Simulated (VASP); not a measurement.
Wanted: the native input for a VASP 6.6.1 run.

| Property | Result |
| --- | --- |
| Task | relaxation of cell and atoms |
| Functional | PBE |
| Potentials or basis | VASP PAW PBE potentials, release 64 (Ta_pv, Si, O) |
| Cutoff | 600 eV |
| k mesh | 3 × 3 × 2 |
| Occupations | gaussian, width 0.15 eV |
| Spin | no spin polarisation |
| Dipole correction | no |
| Further INCAR settings | ALGO = Normal; EDIFF = 1e-07; IBRION = 2; EDIFFG = -0.08; NSW = 36; ISIF = 3 |

The structure of Ta2SiO3 lies in POSCAR:

```
Ta2SiO3
1.0
    3.9080263800      0.0000000000      0.0000000000
    0.0000000000      3.9080263800      0.0000000000
    0.0000000000      0.0000000000      5.5583930500
Ta Si O
2 1 3
Direct
    0.5000000000      0.5000000000      0.0000000000
    0.5000000000      0.5000000000      0.5000000000
    0.0000000000      0.0000000000      0.5000000000
    0.5000000000      0.0000000000      0.5000000000
    0.0000000000      0.5000000000      0.5000000000
    0.0000000000      0.0000000000      0.0000000000
```

The cell was generated, and may not be a known phase.

These files were run (other wordings do the same):

INCAR

```
  PREC = Accurate
  ENCUT = 600
  EDIFF = 1E-7
  ISMEAR = 0
  SIGMA = 0.15
  LREAL = F
  LASPH = T
  NELM = 120
  ALGO = Normal
  ISIF = 3
  LWAVE = F
  LCHARG = F
  GGA = PE
  IBRION = 2
  NSW = 36
  EDIFFG = -0.08
  GGA_COMPAT = F
  NELMIN = 4
```

KPOINTS

```
regular mesh
0
Gamma
  3 3 2
```

Potentials or basis: VASP PAW PBE potentials, release 64 (Ta_pv, Si, O).

Run with:

```console
$ cat potpaw_PBE.64/Ta_pv/POTCAR potpaw_PBE.64/Si/POTCAR potpaw_PBE.64/O/POTCAR > POTCAR
$ mpirun -np 1 vasp_std > vasp.out
```

It gave:

```
Relaxed volume                        : 15.80 Å³/atom
Relaxed cell                          : a = 4.084 Å, b = 4.084 Å, c = 5.685 Å, α = 90.00°, β = 90.00°, γ = 90.00°
Space group after relaxing (to 0.1 Å) : P4/mmm (No. 123)
Energy gained by relaxing             : 98.9 meV/atom
Ionic steps                           : 6
Pressure after relaxing               : 0.3 GPa
Band gap on the k mesh                : zero (bands 22 and 23 overlap by 1.26 eV)
```

Caveat: the k points lie up to 0.55 Å⁻¹ apart in the final cell, too coarse for converged energies and pressures of a metal; spin-orbit coupling is left out, which moves the levels of the heavy elements.

Wall time 2.8 min on 1 thread of Intel Xeon 8481C, with other jobs on the host, peak memory 0.23 GiB.
